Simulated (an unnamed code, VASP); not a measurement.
Co in VASP and in the unnamed code

INCAR

```
PREC = Accurate
ENCUT = 600
EDIFF = 1E-7
ISMEAR = 0
SIGMA = 0.1
LREAL = False
LASPH = True
NELM = 200
ALGO = Normal
ISIF = 3
LWAVE = False
LCHARG = False
ISPIN = 2
MAGMOM = 2.04 2.05 2.05
LORBIT = 11
LMAXMIX = 4
GGA = PS
IBRION = 2
NSW = 90
EDIFFG = -0.04
GGA_COMPAT = False
NELMIN = 4
```

File KPOINTS:

```
Automatic mesh
0
Gamma
  9 9 9
```

File POSCAR:

```
Co
1.0
    1.3117743877      0.7573532958      6.3397233053
   -1.3117743877      0.7573532958      6.3397233053
    0.0000000000     -1.5147065918      6.3397233053
Co
3
Direct
    0.0000000000      0.0000000000      0.0000000000
    0.2222200000      0.2222200000      0.2222200000
    0.7777800000      0.7777800000      0.7777800000
```

Input for the unnamed code:

```yaml
crystal:
  lattice:
    - [1.3117743877, 0.7573532958, 6.3397233053]
    - [-1.3117743877, 0.7573532958, 6.3397233053]
    - [0.0, -1.5147065918, 6.3397233053]
  atoms:
    - { symbol: Co, position: [0.0, 0.0, 0.0], spin: 2.04 }
    - { symbol: Co, position: [0.22222, 0.22222, 0.22222], spin: 2.05 }
    - { symbol: Co, position: [0.77778, 0.77778, 0.77778], spin: 2.05 }
basis:
  ecutwfc: 420
kpoints:
  mp_grid: { grid: [9, 9, 9] }
hamiltonian:
  xc: pbesol
scf:
  occupations: { method: gaussian, width: 0.1 }
  lower_state_search: "off"
output:
  forces: true
  stress: true
  eigenvalues: true
  populations: true
magnetization:
  spin_polarized: true
relax:
  adjacent_minimum: "off"
  f_tol: 0.04
  max_steps: 70
  cell: { stress_tol: 0.4 }
```

Alike in both runs: task relaxation of cell and atoms; functional PBEsol; k mesh 9 × 9 × 9; occupations gaussian, width 0.1 eV; collinear spin.

|  | VASP | unnamed code |
| --- | --- | --- |
| version | VASP 6.6.1 | unnamed code |
| potentials or method | VASP PAW PBE potentials, release 64 (Co) | scalar-relativistic, plane waves, PAW |
| plane-wave cutoff (eV) | 600 | 420 |
| valence electrons in the cell | 27 | 51 |

```tsv
	VASP	unnamed code	unnamed code less VASP
gap on the k mesh at the Fermi level, each at its own relaxed structure (eV)	none	none	-
net moment per atom (μB)	1.53	1.54	+0.005
size of the moment on the site where the two differ most (μB)	1.55	1.61	+0.062
relaxed volume (Å³/atom)	10.31	10.35	+0.042
relaxed length of the cell vector where the two differ most in proportion (Å)	6.139	6.147	+0.0079
```

VASP's potentials were made for PBE, not for PBEsol. Site moments also hang on the region over which each program counts them. A gap of «none» marks a metal or a gap that the smearing closes. VASP's potentials hold 27 valence electrons a cell and the unnamed code's 51, so a difference there can come from the potentials and not from the codes.

Noted on VASP's run: the volume moved by over 15 %.
